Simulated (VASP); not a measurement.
Crystal: MoS2.

```
Mo S
1.0
     3.20580    0.00000    0.00000
    -1.60290    2.77631    0.00000
     0.00000    0.00000    6.27011
Mo S
1 2
Direct
  0.00000 0.00000 0.50000
  0.66667 0.33333 0.74468
  0.33333 0.66667 0.25532
```

Base run:

```yaml
Program: VASP 6.6.1
Functional: LDA
Potentials_or_basis: VASP PAW LDA potentials, release 64 (Mo_sv, S)
Cutoff: 520 eV
k_mesh: 9 × 9 × 4
Occupations: fermi-dirac, width 0.05 eV
Spin: no spin polarisation
```

Its results: band gap on the k mesh zero (bands 13 and 14 overlap by 0.97 eV); pressure -3.3 GPa; largest force 0.190 eV/Å.

**Question.** The run is repeated on the same cell with these changes: functional from LDA to r2SCAN; potentials or basis from VASP PAW LDA potentials, release 64 (Mo_sv, S) to VASP PAW PBE potentials, release 64 (Mo_sv, S). What comes out?

**Answer.** Band gap on the k mesh zero (bands 13 and 14 overlap by 1.20 eV); pressure 2.9 GPa; largest force 0.423 eV/Å.

Caveats: the cell stands under tension (at least some runs); the PAW data sets were made with another functional, which shifts forces and pressure a little (at least some runs).

Wall-clock times with 3 atoms in the input: LDA single point, 22 s; r2SCAN single point, 1.9 min. They ran on one MPI rank of Intel Xeon 6975P-C (Granite Rapids). Launch command: `mpirun -np 1 vasp_std > vasp.out`. The times give a sense of scale, and aren't a controlled comparison. The hosts were shared with other jobs.
